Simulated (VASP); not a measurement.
# Ir (Pmma) in VASP: notebook

Runs on Ir. Level: PBEsol+D4. Tasks: single point.

Everything below comes from runs of VASP 6.6.1. Logs are shortened: lines on timing, memory, paths and dates and some standing lists are left out, and cuts for length are marked.

## 1. The cell of the first run

The structure is orthorhombic, space group Pmma (No. 51). The conventional cell has a = 12.238 Å, b = 2.233 Å, c = 7.193 Å, α = 90.00°, β = 90.00°, γ = 90.00°. Within 3.0 Å of Ir (site symmetry mm2) lie 2 Ir at 2.23 Å.

## 2. Single point, PBEsol+D4

INCAR reads:

```
PREC = Accurate ; ENCUT = 500
EDIFF = 1E-6 ; ISMEAR = 1
SIGMA = 0.3 ; LREAL = F
LASPH = T ; NELM = 120
ALGO = Normal ; ISIF = 2
LWAVE = F ; LCHARG = F
GGA = PS ; IVDW = 13
NBANDS = 16 ; GGA_COMPAT = F
```

KPOINTS reads:

```
Automatic mesh
0
Gamma
  3 12 4
```

POSCAR reads:

```
Ir
1.0
   12.2384552500      0.0000000000      0.0000000000
    0.0000000000      2.2334312600      0.0000000000
    0.0000000000      0.0000000000      7.1930008000
Ir
2
Direct
    0.2500000000      0.0000000000      0.1639884000
    0.7500000000      0.0000000000      0.8360116000
```

Potentials or basis: VASP PAW PBE potentials, release 64 (Ir).

The run is started by

```console
cat potpaw_PBE.64/Ir/POTCAR > POTCAR
mpirun -np 1 vasp_std > vasp.out
```

OUTCAR:

```text
PREC = Accurate
   ENCUT = 500
   EDIFF = 1E-6
   ISMEAR = 1
   LREAL = F
   LASPH = T
   NELM = 120
   ISIF = 2
   GGA = PS
   IVDW = 13

 ion  position               nearest neighbor table
   1  0.250  0.000  0.164-
   2  0.750  0.000  0.836-

  LATTYP: Found a simple orthorhombic cell.
 ALAT       =     2.2334312600
 B/A-ratio  =     3.2206054105
 C/A-ratio  =     5.4796650648

  Lattice vectors:

 A1 = (   0.0000000000,   2.2334312600,   0.0000000000)
 A2 = (   0.0000000000,   0.0000000000,   7.1930008000)
 A3 = (  12.2384552500,   0.0000000000,   0.0000000000)

Analysis of symmetry for initial positions (statically):
=====================================================================
 Subroutine PRICEL returns:
 Original cell was already a primitive cell.

 Routine SETGRP: Setting up the symmetry group for a
 simple orthorhombic supercell.

 Subroutine GETGRP returns: Found  8 space group operations
 (whereof  4 operations were pure point group operations)
 out of a pool of  8 trial point group operations.

The static configuration has the point symmetry C_2h.
 The point group associated with its full space group is D_2h.

Analysis of symmetry for dynamics (positions and initial velocities):
=====================================================================
 Subroutine PRICEL returns:
 Original cell was already a primitive cell.

 Routine SETGRP: Setting up the symmetry group for a
 simple orthorhombic supercell.

 Subroutine GETGRP returns: Found  8 space group operations
 (whereof  4 operations were pure point group operations)
 out of a pool of  8 trial point group operations.

The dynamic configuration has the point symmetry C_2h.
 The point group associated with its full space group is D_2h.

 Subroutine INISYM returns: Found  8 space group operations
 (whereof  4 operations are pure point group operations),
 and found     1 'primitive' translations

----------------------------------------------------------------------------------------

                                     Primitive cell

  volume of cell :     196.6117

  direct lattice vectors                    reciprocal lattice vectors
    12.238455250  0.000000000  0.000000000     0.081709659  0.000000000  0.000000000
     0.000000000  2.233431260  0.000000000     0.000000000  0.447741562  0.000000000
     0.000000000  0.000000000  7.193000800     0.000000000  0.000000000  0.139024036

  length of vectors
    12.238455250  2.233431260  7.193000800     0.081709659  0.447741562  0.139024036

  position of ions in fractional coordinates (direct lattice)
     0.250000000  0.000000000  0.163988400
     0.750000000  0.000000000  0.836011600

  ion indices of the primitive-cell ions
   primitive index   ion index
                 1           1
                 2           2

----------------------------------------------------------------------------------------

 KPOINTS: Automatic mesh

Automatic generation of k-mesh.
 Grid dimensions read from file:
 generate k-points for:    3   12    4

 Generating k-lattice:

  Cartesian coordinates                     Fractional coordinates (reciprocal lattice)
     0.027236553  0.000000000  0.000000000     0.333333333  0.000000000  0.000000000
     0.000000000  0.037311797  0.000000000     0.000000000  0.083333333  0.000000000
     0.000000000  0.000000000  0.034756009     0.000000000  0.000000000  0.250000000

  Length of vectors
     0.027236553  0.037311797  0.034756009

  Shift w.r.t. Gamma in fractional coordinates (k-lattice)
     0.000000000  0.000000000  0.000000000

 Subroutine IBZKPT returns following result:
 ===========================================

 Found     42 irreducible k-points:

 Following reciprocal coordinates:
            Coordinates               Weight
  0.000000  0.000000  0.000000      1.000000
  0.333333  0.000000  0.000000      2.000000
  0.000000  0.083333  0.000000      2.000000
  0.333333  0.083333  0.000000      4.000000
  0.000000  0.166667  0.000000      2.000000
  0.333333  0.166667  0.000000      4.000000
[... 16 lines left out ...]
  0.000000  0.333333  0.250000      4.000000
  0.333333  0.333333  0.250000      8.000000
 [... further k-points ...]
   k-points           NKPTS =     42   k-points in BZ     NKDIM =     42   number of bands    NBANDS=     16
   number of dos      NEDOS =    301   number of ions     NIONS =      2
   total plane-waves  NPLWV =  77760
   dimension x,y,z NGX =    90 NGY =   16 NGZ =   54
   dimension x,y,z NGXF=   180 NGYF=   32 NGZF=  108
   ions per type =               2
   NGX,Y,Z   is equivalent  to a cutoff of  12.23, 11.91, 12.48 a.u.
   NGXF,Y,Z  is equivalent  to a cutoff of  24.45, 23.82, 24.96 a.u.
 SYSTEM =  unknown system
   PREC   = accura    normal or accurate (medium, high low for compatibility)
   ISTART =      0    job   : 0-new  1-cont  2-samecut
   ICHARG =      2    charge: 1-file 2-atom 10-const
   ISPIN  =      1    spin polarized calculation?
   LNONCOLLINEAR =      F non collinear calculations
   LSORBIT =      F    spin-orbit coupling
   LASPH  =      T    aspherical Exc in radial PAW
   ENCUT  =  500.0 eV  36.75 Ry    6.06 a.u.  22.31  4.07 13.11*2*pi/ulx,y,z
   NELM   =    120;   NELMIN=  2; NELMDL= -5     # of ELM steps
   EDIFF  = 0.1E-05   stopping-criterion for ELM
   LREAL  =      F    real-space projection
   EDIFFG = 0.1E-04   stopping-criterion for IOM
   NSW    =      0    number of steps for IOM
   IBRION =     -1    ionic relax: 0-MD 1-quasi-New 2-CG
   NFREE  =      0    steps in history (QN), initial steepest desc. (CG)
   ISIF   =      2    stress and relaxation
   ISYM   =      2    0-nonsym 1-usesym 2-fastsym
   POTIM  = 0.5000    time-step for ionic-motion
   TEBEG  =    0.0;   TEEND  =   0.0 temperature during run
   PSTRESS=    0.0 pullay stress
   NELECT =      18.0000    total number of electrons
   NUPDOWN=      -1.0000    fix difference up-down
   EMIN   =  10.00;   EMAX   =-10.00  energy-range for DOS
   EFERMI =   0.00;   METHOD = LEGACY
   ISMEAR =     1;   SIGMA  =   0.30  broadening in eV -4-tet -1-fermi 0-gaus
   EFERMI_NEDOS =   21; number of points for ismear=-14 and -15
   IALGO  =     38    algorithm
   IMIX   =      4    mixing-type and parameters
     AMIX     =   0.40;   BMIX     =  1.00
     AMIX_MAG =   1.60;   BMIX_MAG =  1.00
  volume/ion in A,a.u.               =      98.31       663.40
  Fermi-wavevector in a.u.,A,eV,Ry     =   0.737841  1.394317  7.407131  0.544409
  Thomas-Fermi vector in A             =   1.831619
   LORBIT       =      0    0 simple, 1 ext, 2 COOP (PROOUT), +10 PAW based schemes
   GGA     = PS    functional components
   LHFCALC =     F    Hartree Fock is set to
   AEXX    =    0.0000 exact exchange contribution
   IVDW    =    13    specifies the selected vdW correction
   LEPSILON=     F    determine dielectric tensor
   LRPA    =     F    only Hartree local field effects (RPA)
 non-spin polarized calculation
 Methfessel and Paxton  Order N= 1 SIGMA  =   0.30
  energy-cutoff  :      500.00
  volume of cell :      196.61
 maximum number of plane-waves:      5040
 NGX is ok and might be reduce to    90

 number of electron      18.0000000 magnetization

 Free energy of the ion-electron system (eV)
  ---------------------------------------------------
  ext. energy  EPLUGINS =         0.00000000
  ---------------------------------------------------
  free energy    TOTEN  =       -10.94391428 eV

  energy without entropy =      -10.90317772  energy(sigma->0) =      -10.93033543

 E-fermi :  -3.7278     XC(G=0):  -4.1503

 val. band max:       -3.8360174783   @ k =   0.0000   0.3333   0.5000
 cond. band min:      -3.7188262796   @ k =   0.3333   0.4167   0.0000
 fundamental gap:      0.1171911987
 Fermi energy:        -3.7277574985

 k-point     1 :       0.0000    0.0000    0.0000
  band No.  band energies     occupation
      1     -11.2567      2.00000
      2     -11.2563      2.00000
      3      -5.8931      2.00000
      4      -5.8366      2.00000
      5      -5.3073      2.00000
      6      -5.3037      2.00000
[... 8 lines left out ...]
     15      -0.4176     -0.00000
     16      -0.3113     -0.00000

 k-point     2 :       0.3333    0.0000    0.0000
  band No.  band energies     occupation
      1     -11.2566      2.00000
      2     -11.2564      2.00000
      3      -5.8792      2.00000
      4      -5.8510      2.00000
      5      -5.3082      2.00000
      6      -5.3073      2.00000
[... 8 lines left out ...]
     15      -0.4263     -0.00000
     16      -0.4263     -0.00000

 k-point     3 :       0.0000    0.0833    0.0000
  band No.  band energies     occupation
      1     -10.6086      2.00000
      2     -10.6082      2.00000
      3      -5.7257      2.00000
      4      -5.6703      2.00000
      5      -5.2076      2.00000
      6      -5.2042      2.00000
[... 8 lines left out ...]
     15       0.5156     -0.00000
     16       0.6268     -0.00000

 k-point     4 :       0.3333    0.0833    0.0000
  band No.  band energies     occupation
      1     -10.6085      2.00000
      2     -10.6083      2.00000
      3      -5.7121      2.00000
      4      -5.6844      2.00000
      5      -5.2084      2.00000
      6      -5.2075      2.00000
[... 8 lines left out ...]
     15       0.4908     -0.00000
     16       0.5035     -0.00000

 k-point     5 :       0.0000    0.1667    0.0000
  band No.  band energies     occupation
      1      -8.7559      2.00000
      2      -8.7554      2.00000
      3      -5.2310      2.00000
      4      -5.1786      2.00000
      5      -4.9255      2.00000
      6      -4.9227      2.00000
[... 8 lines left out ...]
     15       1.6300     -0.00000
     16       1.7749     -0.00000

 k-point     6 :       0.3333    0.1667    0.0000
  band No.  band energies     occupation
      1      -8.7558      2.00000
      2      -8.7555      2.00000
      3      -5.2182      2.00000
      4      -5.1920      2.00000
      5      -4.9262      2.00000
      6      -4.9255      2.00000
[... 8 lines left out ...]
     15       1.5817     -0.00000
     16       1.6116     -0.00000

 k-point     7 :       0.0000    0.2500    0.0000
  band No.  band energies     occupation
      1      -6.0112      2.00000
      2      -6.0111      2.00000
      3      -5.8976      2.00000
      4      -5.8933      2.00000
      5      -5.8927      2.00000
      6      -5.8911      2.00000
[... 8 lines left out ...]
     15       2.8744      0.00000
     16       3.0414      0.00000

 k-point     8 :       0.3333    0.2500    0.0000
  band No.  band energies     occupation
      1      -6.0112      2.00000
      2      -6.0112      2.00000
      3      -5.8962      2.00000
      4      -5.8939      2.00000
      5      -5.8926      2.00000
      6      -5.8920      2.00000
[... 8 lines left out ...]
     15       2.8113      0.00000
     16       2.8524      0.00000

 k-point     9 :       0.0000    0.3333    0.0000
  band No.  band energies     occupation
      1      -7.2345      2.00000
      2      -7.2329      2.00000
      3      -7.2326      2.00000
      4      -7.2320      2.00000
      5      -4.0704      2.06856
      6      -4.0691      2.06829
[... 8 lines left out ...]
     15       4.3660      0.00000
     16       4.5402      0.00000
[... 172 lines left out ...]
 k-point    19 :       0.0000    0.1667    0.2500
  band No.  band energies     occupation
      1      -8.7558      2.00000
      2      -8.7553      2.00000
      3      -5.2188      2.00000
      4      -5.1726      2.00000
      5      -4.9233      2.00000
      6      -4.9229      2.00000
[... 8 lines left out ...]
     15       1.2728     -0.00000
     16       1.6962     -0.00000

 k-point    20 :       0.3333    0.1667    0.2500
  band No.  band energies     occupation
      1      -8.7557      2.00000
      2      -8.7554      2.00000
      3      -5.2075      2.00000
      4      -5.1844      2.00000
      5      -4.9251      2.00000
      6      -4.9247      2.00000
[... 8 lines left out ...]
     15       1.3069     -0.00000
     16       1.5927     -0.00000

 k-point    21 :       0.0000    0.2500    0.2500
  band No.  band energies     occupation
      1      -6.0112      2.00000
      2      -6.0111      2.00000
      3      -5.8972      2.00000
      4      -5.8944      2.00000
      5      -5.8940      2.00000
      6      -5.8913      2.00000
[... 8 lines left out ...]
     15       2.4516      0.00000
     16       2.9423      0.00000

 k-point    22 :       0.3333    0.2500    0.2500
  band No.  band energies     occupation
      1      -6.0112      2.00000
      2      -6.0112      2.00000
      3      -5.8963      2.00000
      4      -5.8949      2.00000
      5      -5.8936      2.00000
      6      -5.8922      2.00000
[... 8 lines left out ...]
     15       2.4918      0.00000
     16       2.8249      0.00000

 k-point    23 :       0.0000    0.3333    0.2500
  band No.  band energies     occupation
      1      -7.2343      2.00000
      2      -7.2333      2.00000
      3      -7.2331      2.00000
      4      -7.2321      2.00000
      5      -4.0695      2.06838
      6      -4.0691      2.06831
[... 8 lines left out ...]
     15       3.9245      0.00000
     16       4.4338      0.00000

 k-point    24 :       0.3333    0.3333    0.2500
  band No.  band energies     occupation
      1      -7.2340      2.00000
      2      -7.2334      2.00000
      3      -7.2329      2.00000
      4      -7.2324      2.00000
      5      -4.0702      2.06854
      6      -4.0700      2.06848
[... 8 lines left out ...]
     15       3.9652      0.00000
     16       4.3126      0.00000

 [... further k-points ...]

------------------------ aborting loop because EDIFF is reached ----------------------------------------

  DFT-D4 for vdW energy calculation

  Edisp (eV):   -0.13471

  FORCE on cell =-STRESS in cart. coord.  units (eV):
  Direction    XX          YY          ZZ          XY          YZ          ZX
  --------------------------------------------------------------------------------------
  -------------------------------------------------------------------------------------
  Total      -0.21429     1.07590    -0.18573     0.00000     0.00000     0.00000
  in kB      -1.74623     8.76745    -1.51348     0.00000     0.00000     0.00000
  external pressure =        1.84 kB  Pullay stress =        0.00 kB

 VOLUME and BASIS-vectors are now :
 -----------------------------------------------------------------------------
  energy-cutoff  :      500.00
  volume of cell :      196.61
      direct lattice vectors                 reciprocal lattice vectors
    12.238455250  0.000000000  0.000000000     0.081709659  0.000000000  0.000000000
     0.000000000  2.233431260  0.000000000     0.000000000  0.447741562  0.000000000
     0.000000000  0.000000000  7.193000800     0.000000000  0.000000000  0.139024036

 POSITION                                       TOTAL-FORCE (eV/Angst)
 -----------------------------------------------------------------------------------
      3.05961      0.00000      1.17957         0.000000      0.000000     -0.003715
      9.17884      0.00000      6.01343        -0.000000      0.000000      0.003715
 -----------------------------------------------------------------------------------
    total drift:                                0.000000      0.000000     -0.000000

  FREE ENERGIE OF THE ION-ELECTRON SYSTEM (eV)
  ---------------------------------------------------
  free  energy   TOTEN  =       -11.0786267763 eV

  energy  without entropy=      -11.0378902225  energy(sigma->0) =      -11.06504793
```

Run time: 91 s. Hardware: 1 thread of Intel Xeon 8481C, shared host; peak memory 0.32 GiB.

Results:

```yaml
Free_energy: -11.0786 eV
Pressure: 0.2 GPa
Largest_force: 0.004 eV/Å
Band_gap_on_the_k_mesh: zero (bands 9 and 10 overlap by 3.29 eV)
Dispersion_energy_per_atom: -0.067 eV
```

Forces in eV/Å, atoms in the order of the input:
```
Ir   0.000  0.000 -0.004
Ir   0.000  0.000  0.004
```

Levels at points of the mesh, in eV from the Fermi level:
| k point | band 6 | band 7 | band 8 | band 9 | band 10 | band 11 |
| --- | --- | --- | --- | --- | --- | --- |
| (0.00, 0.00, 0.00) | -1.58 | -1.57 | -1.57 | 2.50 | 2.50 | 2.50 |
| (0.00, 0.50, 0.00) | 0.14 | 0.15 | 0.15 | 1.14 | 1.15 | 5.89 |
| (0.00, 0.00, 0.50) | -1.57 | -1.57 | -1.57 | 2.50 | 2.50 | 2.50 |
| (0.00, 0.50, 0.50) | 0.14 | 0.15 | 0.15 | 1.14 | 1.15 | 5.92 |

Caveat: the PAW data sets were made with another functional, which shifts forces and pressure a little; spin-orbit coupling is left out, which moves the levels of the heavy elements.

## 3. Single point, PBEsol+D4

INCAR reads:

```
SYSTEM = Ir
  PREC = Accurate
  ENCUT = 500
  EDIFF = 1E-6
  ISMEAR = 1
  SIGMA = 0.3
  LREAL = .FALSE.
  LASPH = .TRUE.
  NELM = 120
  ALGO = Normal
  ISIF = 2
  LWAVE = .FALSE.
  LCHARG = .TRUE.
  GGA = PS
  IVDW = 13
  LELF = .TRUE.
  LVHAR = .TRUE.
  NBANDS = 16
  GGA_COMPAT = .FALSE.
```

KPOINTS reads:

```
Automatic mesh
0
G
  2 10 3
  0 0 0
```

POSCAR is that of step 2.

Potentials or basis: VASP PAW PBE potentials, release 64 (Ir).

The run is started by

```console
cat potpaw_PBE.64/Ir/POTCAR > POTCAR
mpirun -np 1 vasp_std > vasp.out
```

It took 45 s on 1 thread of Intel Xeon 8481C, shared host; peak memory 0.28 GiB.

The run converged. Its results:

| Quantity | Value |
| --- | --- |
| Free energy | -10.9359 eV |
| Pressure | 0.7 GPa |
| Largest force | 0.004 eV/Å |
| Band gap on the k mesh | zero (bands 9 and 10 overlap by 3.44 eV) |
| Dispersion energy per atom | -0.067 eV |

Forces in eV/Å, atoms in the order of the input:
```
Ir   0.000  0.000 -0.004
Ir   0.000  0.000  0.004
```

Stress tensor (GPa, compression positive):
```
-0.18  0.00  0.00
 0.00  2.49  0.00
 0.00  0.00 -0.15
```

Levels at points of the mesh, in eV from the Fermi level:
| k point | band 5 | band 6 | band 7 | band 8 | band 9 | band 10 | band 11 | band 12 |
| --- | --- | --- | --- | --- | --- | --- | --- | --- |
| (0.00, 0.00, 0.00) | -1.71 | -1.71 | -1.71 | -1.70 | 2.27 | 2.27 | 2.27 | 2.27 |
| (0.50, 0.00, 0.00) | -1.71 | -1.71 | -1.70 | -1.70 | 2.27 | 2.27 | 2.27 | 2.27 |
| (0.00, 0.50, 0.00) | 0.05 | 0.05 | 0.05 | 0.05 | 0.91 | 0.92 | 5.56 | 5.62 |
| (0.50, 0.50, 0.00) | 0.05 | 0.05 | 0.05 | 0.05 | 0.91 | 0.91 | 5.59 | 5.59 |

Caveat: the PAW data sets were made with another functional, which shifts forces and pressure a little; spin-orbit coupling is left out, which moves the levels of the heavy elements.

The gap in the log of VASP goes by the Fermi energy; the results here count the filled bands.